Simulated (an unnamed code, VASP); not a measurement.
**BiTe: VASP beside the unnamed code**

File INCAR:

```
SYSTEM = BiTe
  ALGO = Normal
  EDIFF = 1E-6
  ENCUT = 520
  GGA = CA
  ISIF = 2
  ISMEAR = 1
  LASPH = .True.
  LCHARG = .False.
  LREAL = .False.
  LWAVE = .False.
  NBANDS = 18
  NELM = 100
  PREC = Accurate
  SIGMA = 0.02
```

KPOINTS

```
k-points
0
Gamma
  14 14 14
  0 0 0
```

The input POSCAR:

```
BiTe
1.0
    0.0000000000      3.2592625000      3.2592625000
    3.2350000000      0.0242625000      3.2350000000
    3.2350000000      3.2350000000      0.0242625000
Bi Te
1 1
Direct
    0.0000000000      0.0000000000      0.0000000000
    0.5000000000      0.5000000000      0.5000000000
```

Input for the unnamed code:

```yaml
crystal:
  lattice:
    - [0.0, 3.2592625, 3.2592625]
    - [3.235, 0.0242625, 3.235]
    - [3.235, 3.235, 0.0242625]
  atoms:
    - { symbol: Bi, position: [0.0, 0.0, 0.0] }
    - { symbol: Te, position: [0.5, 0.5, 0.5] }
basis:
  ecutwfc: 420
kpoints:
  mp_grid: { grid: [14, 14, 14] }
hamiltonian:
  xc: lda
scf:
  occupations: { method: cold, width: 0.02 }
output:
  forces: true
  stress: true
  eigenvalues: true
```

Change from the starting cell: strain +0.0150 x Voigt [0, 0, 0, 1, 0, 0], atoms carried along.

Alike in both runs: task single point; functional LDA; k mesh 14 × 14 × 14; no spin polarisation.

|  | VASP | unnamed code |
| --- | --- | --- |
| version | VASP 6.6.1 | unnamed code |
| potentials or method | VASP PAW LDA potentials, release 64 (Bi_d, Te) | scalar-relativistic, plane waves, PAW |
| plane-wave cutoff (eV) | 520 | 420 |
| occupations | methfessel-paxton of order 1, width 0.02 eV | cold, width 0.02 eV |
| valence electrons in the cell | 21 | 31 |

|  | VASP | unnamed code | unnamed code less VASP |
| --- | --- | --- | --- |
| gap on the k mesh at the Fermi level (eV) | none | none | - |
| pressure (GPa) | -2.8 | -2.8 | -0.04 |

LDA's correlation is that of Perdew and Zunger in VASP and of Perdew and Wang (1992) in the unnamed code. A gap of «none» marks a metal or a gap that the smearing closes. VASP's potentials hold 21 valence electrons a cell and the unnamed code's 31, so a difference there can come from the potentials and not from the codes.

Neither program's run includes spin-orbit coupling.

How long it took:

|  | VASP | unnamed code |
| --- | --- | --- |
| wall time | not given | 31 s |
| run on | 1 core | 1 thread |
| processor | AMD EPYC 9R45 (Zen 5) | Arm Neoverse V1 |
| launch command | `mpirun -np 1 vasp_std > vasp.out` | `dft run input.yaml --threads 1 --pin off --max-ram 2560MiB --backend cpu --events-out ev --progress --plain --runs-dir out` |

Each run was timed once on a host shared with other jobs, which can slow it. A run may also have computed things that aren't shown. The unnamed code was a development build. These times show the scale of the cost.
